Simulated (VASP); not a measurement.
Crystal: ZnO.

```xyz
4
Lattice="3.2493 0.0000 0.0000 -1.6247 2.8140 0.0000 0.0000 0.0000 5.2057" Properties=species:S:1:pos:R:3 pbc="T T T"
Zn    0.0000    1.8760    2.6029
Zn    1.6247    0.9380    0.0000
O     1.6247    0.9380    1.9730
O     0.0000    1.8760    4.5759
```

Base run:

- Program: VASP 6.6.1
- Functional: PBE
- Potentials or basis: VASP PAW PBE potentials, release 64 (Zn, O)
- Cutoff: 600 eV
- k mesh: 7 × 7 × 4
- Occupations: gaussian, width 0.01 eV
- Spin: no spin polarisation

Its results: band gap on the k mesh 0.79 eV; pressure 5.8 GPa; largest force 0.074 eV/Å.

Problem. The run is repeated on the same cell with these changes: functional from PBE to BLYP. What comes out?

Solution. Band gap on the k mesh 0.96 eV; pressure 10.2 GPa; largest force 0.074 eV/Å.

BLYP binds less tightly than PBE, so the same cell stands under more pressure.

Caveats: the cell stands under pressure; semilocal functionals underestimate gaps, and a narrow one can read as zero (at least some runs); the PAW data sets were made with another functional, which shifts forces and pressure a little (at least some runs).

Wall time of the runs with 4 atoms in the input: PBE single point, 44 s; BLYP single point, 70 s. They ran on one MPI rank of Intel Xeon (Emerald Rapids). Launch command: `mpirun -np 1 vasp_std > vasp.out`. This isn't a like-for-like benchmark. The hosts were shared with other jobs.
